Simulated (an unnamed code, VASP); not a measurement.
# One calculation of BPtF6, two programs

```
B F Pt
1.0
     4.78305    0.00000    0.00000
    -2.39153    4.14224    0.00000
    -2.39153    1.38075    4.25807
B F Pt
1 6 1
Direct
  0.50000 0.50000 0.50000
  0.28994 0.14905 0.71796
  0.85095 0.42292 0.71796
  0.57708 0.71006 0.71796
  0.71006 0.85095 0.28204
  0.14905 0.57708 0.28204
  0.42292 0.28994 0.28204
  0.00000 0.00000 0.00000
```

Alike in both runs: functional PBE; k mesh 5 × 5 × 5; occupations fermi-dirac, width 0.0476 eV; no spin polarisation; Hubbard terms Pt d U = 5.0 eV.

The unnamed code relaxed the structure, and its values are those at the end. VASP's run is a single point on that final structure, the one shown.

|  | VASP | unnamed code |
| --- | --- | --- |
| version | VASP 6.6.1 | unnamed code |
| potentials or method | VASP PAW PBE potentials, release 64 (B, F, Pt_sv_GW) | PAW plane waves |
| plane-wave cutoff (eV) | 700 | 550 |
| valence electrons in the cell | 63 | 63 |

```tsv
	VASP	unnamed code	unnamed code less VASP
gap on the k mesh at the Fermi level (eV)	none	none	-
pressure (GPa)	-0.8	0.0	+0.81
rms of the force components (eV/Å)	0.068	0.001	-0.0673
```

The programs project onto different local orbitals, so the same U acts differently, and such runs can settle in different states. A gap of «none» marks a metal or a gap that the smearing closes. The unnamed code's warnings: filled band counts differ across k points, structure snapped to symmetry.

Neither program's run includes spin-orbit coupling.

How long it took:

|  | unnamed code | VASP |
| --- | --- | --- |
| wall time | 64 s | not given |
| run on | 1 thread | 1 core |
| processor | Intel Xeon Platinum 8559C (Emerald Rapids) | Intel Xeon 6975P-C (Granite Rapids) |
| launch command | `dft run input.yaml --threads 1 --pin off --max-ram 2560MiB --backend cpu --events-out ev --progress --plain --runs-dir out` | `mpirun -np 1 vasp_std > vasp.out` |

Each time is that of a single run on a host shared with other jobs, which can slow it. The unnamed code's time covers its whole relaxation, of 10 steps. The unnamed code was a development build.
